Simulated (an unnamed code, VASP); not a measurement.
ZnS: VASP beside the unnamed code

The input POSCAR:

```
ZnS
1.0
    3.8109987816      0.0000000000      0.0000000000
   -1.9054993908      3.3004217586      0.0000000000
    0.0000000000      0.0000000000      6.2340000000
Zn S
2 2
Direct
    0.2674831703      0.6184610016     -0.0721847931
    0.6666666667      0.3333333333      0.5000000000
    0.3333333333      0.6666666667      0.3850000000
    0.6666666667      0.3333333333      0.8850000000
```

File INCAR.step1:

```
SYSTEM = ZnS
ALGO = Normal
EDIFF = 1E-4
ENCUT = 520
GGA = PE
ISMEAR = 0
LASPH = .TRUE.
LCHARG = .FALSE.
LREAL = .FALSE.
LWAVE = .TRUE.
NBANDS = 26
NELM = 60
PREC = Accurate
SIGMA = 0.05
```

Contents of INCAR.step2:

```
SYSTEM = ZnS
ALGO = Normal
EDIFF = 1E-6
ENCUT = 520
ISIF = 2
ISMEAR = 0
ISTART = 1
LASPH = .TRUE.
LCHARG = .TRUE.
LELF = .TRUE.
LMIXTAU = .TRUE.
LREAL = .FALSE.
LVHAR = .TRUE.
LWAVE = .FALSE.
METAGGA = R2SCAN
NBANDS = 26
NELM = 60
PREC = Accurate
SIGMA = 0.05
```

File KPOINTS:

```
k-points
0
G
  6 6 4
  0 0 0
```

Input for the unnamed code:

```yaml
crystal:
  lattice:
    - [3.8109987816, 0.0, 0.0]
    - [-1.9054993908, 3.3004217586, 0.0]
    - [0.0, 0.0, 6.234]
  atoms:
    - { symbol: Zn, position: [0.2674831703, 0.6184610016, -0.0721847931] }
    - { symbol: Zn, position: [0.6666666667, 0.3333333333, 0.5] }
    - { symbol: S, position: [0.3333333333, 0.6666666667, 0.385] }
    - { symbol: S, position: [0.6666666667, 0.3333333333, 0.885] }
basis:
  ecutwfc: 500
kpoints:
  mp_grid: { grid: [6, 6, 4] }
hamiltonian:
  xc: r2scan
scf:
  occupations: { method: gaussian, width: 0.05 }
output:
  forces: true
  stress: true
  eigenvalues: true
```

Alike in both runs: task single point; functional r2SCAN; k mesh 6 × 6 × 4; occupations gaussian, width 0.05 eV; no spin polarisation.

|  | VASP | unnamed code |
| --- | --- | --- |
| version | VASP 6.6.1 | unnamed code |
| potentials or method | VASP PAW PBE potentials, release 64 (Zn, S) | scalar-relativistic, plane waves, PAW |
| plane-wave cutoff (eV) | 520 | 500 |
| valence electrons in the cell | 36 | 36 |

|  | VASP | unnamed code | unnamed code less VASP |
| --- | --- | --- | --- |
| gap on the k mesh at the Fermi level (eV) | 2.28 | 2.28 | -0.001 |
| least direct gap on the mesh (eV) | 2.28 | 2.28 | -0.001 |
| pressure (GPa) | 4.5 | 4.4 | -0.10 |
| traceless stress, the component that is largest in VASP (GPa) | 6.92 | 6.80 | -0.124 |
| rms of the force components (eV/Å) | 1.596 | 1.574 | -0.0212 |

VASP's potentials were made for PBE, not for r2SCAN. Atom by atom the forces differ by 0.022 eV/Å (rms over components).

How long it took:

- unnamed code: 13 s of wall time on 1 thread of an Intel Xeon 6975P-C (Granite Rapids), started by `dft run input.yaml --threads 1 --pin off --max-ram 2560MiB --backend cpu --events-out ev --progress --plain --runs-dir out`.

Each run was timed once on a host shared with other jobs, which can slow it. A time includes anything else that the run computed. The unnamed code was a development build.
